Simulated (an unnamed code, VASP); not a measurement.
# Te2Mo: VASP beside the unnamed code

The input INCAR:

```
ALGO     = Normal         # electronic algorithm
EDIFF    = 1E-7           # SCF threshold, eV
ENCUT    = 520            # plane-wave cutoff, eV
GGA      = PE             # functional
ISIF     = 2              # what is computed and relaxed
ISMEAR   = -1             # smearing method
IVDW     = 12             # dispersion correction
LASPH    = T              # aspherical terms in the spheres
LCHARG   = F              # write CHGCAR
LREAL    = F              # projectors in reciprocal space
LWAVE    = F              # write WAVECAR
NBANDS   = 64             # bands
NELM     = 60             # most SCF steps
PREC     = Accurate       # precision mode
SIGMA    = 0.05           # smearing width, eV
```

File KPOINTS:

```
k-points
0
Gamma
  4 8 2
```

The input POSCAR:

```
Te2Mo
1.0
    6.3300000000      0.0000000000      0.0000000000
    0.0000000000      3.4690000000      0.0000000000
   -0.9467947088      0.0000000000     13.8276237937
Te Mo
8 4
Direct
    0.9437000000      0.7500000000      0.6045000000
    0.0563000000      0.2500000000      0.3955000000
    0.9030000000      0.2500000000      0.8514000000
    0.0970000000      0.7500000000      0.1486000000
    0.4112000000      0.7500000000      0.8955000000
    0.5888000000      0.2500000000      0.1045000000
    0.4432000000      0.2500000000      0.6484000000
    0.5568000000      0.7500000000      0.3516000000
    0.8167000000      0.7500000000      0.9926000000
    0.1833000000      0.2500000000      0.0074000000
    0.6819000000      0.2500000000      0.4934000000
    0.3181000000      0.7500000000      0.5066000000
```

The input input.yaml:

```yaml
crystal:
  lattice:
    - [6.33, 0.0, 0.0]
    - [0.0, 3.469, 0.0]
    - [-0.9467947088, 0.0, 13.8276237937]
  atoms:
    - { symbol: Te, position: [0.9437, 0.75, 0.6045] }
    - { symbol: Te, position: [0.0563, 0.25, 0.3955] }
    - { symbol: Te, position: [0.903, 0.25, 0.8514] }
    - { symbol: Te, position: [0.097, 0.75, 0.1486] }
    - { symbol: Te, position: [0.4112, 0.75, 0.8955] }
    - { symbol: Te, position: [0.5888, 0.25, 0.1045] }
    - { symbol: Te, position: [0.4432, 0.25, 0.6484] }
    - { symbol: Te, position: [0.5568, 0.75, 0.3516] }
    - { symbol: Mo, position: [0.8167, 0.75, 0.9926] }
    - { symbol: Mo, position: [0.1833, 0.25, 0.0074] }
    - { symbol: Mo, position: [0.6819, 0.25, 0.4934] }
    - { symbol: Mo, position: [0.3181, 0.75, 0.5066] }
hamiltonian:
  xc: pbe
  pseudopotentials: { kind: paw }
  dispersion: d3bj
kpoints:
  mp_grid: { grid: [4, 8, 2] }
scf:
  occupations: { method: fermi_dirac, width: 0.05 }
output:
  forces: true
  stress: true
  eigenvalues: true
  write_density: true
  write_potential: true
  elf: true
  volumetric_format: npy
```

Alike in both runs: task single point; functional PBE; dispersion D3(BJ); k mesh 4 × 8 × 2; occupations fermi-dirac, width 0.05 eV; no spin polarisation.

|  | VASP | unnamed code |
| --- | --- | --- |
| version | VASP 6.6.1 | unnamed code |
| potentials or method | VASP PAW PBE potentials, release 64 (Te, Mo_sv) | unnamed-code PAW |
| plane-wave cutoff (eV) | 520 | 420 |
| valence electrons in the cell | 104 | 184 |

```csv
,VASP,unnamed code,unnamed code less VASP
gap on the k mesh at the Fermi level (eV),none,none,-
pressure (GPa),-0.8,-0.8,0.00
"traceless stress, the component that is largest in VASP (GPa)",0.24,0.22,-0.018
rms of the force components (eV/Å),0.069,0.069,-0.0009
```

Atom by atom the forces differ by 0.006 eV/Å (rms over components). A gap of «none» marks a metal or a gap that the smearing closes. VASP's potentials hold 104 valence electrons a cell and the unnamed code's 184, so a difference there can come from the potentials and not from the codes.

Spin-orbit coupling is off throughout.

Time and hardware:

|  | VASP | unnamed code |
| --- | --- | --- |
| wall time | not given | 50 s |
| run on | 1 core | 2 threads |
| processor | Intel Xeon 6975P-C (Granite Rapids) | Arm Neoverse V1 |
| launch command | `mpirun -np 1 vasp_std > vasp.out` | `dft run input.yaml --threads 2 --pin off --max-ram 5120MiB --backend cpu --events-out ev --progress --plain --runs-dir out` |

Each time is that of a single run on a shared host, so it is rough. A run may also have computed things that aren't shown. The unnamed code was a development build. These times show the scale of the cost.
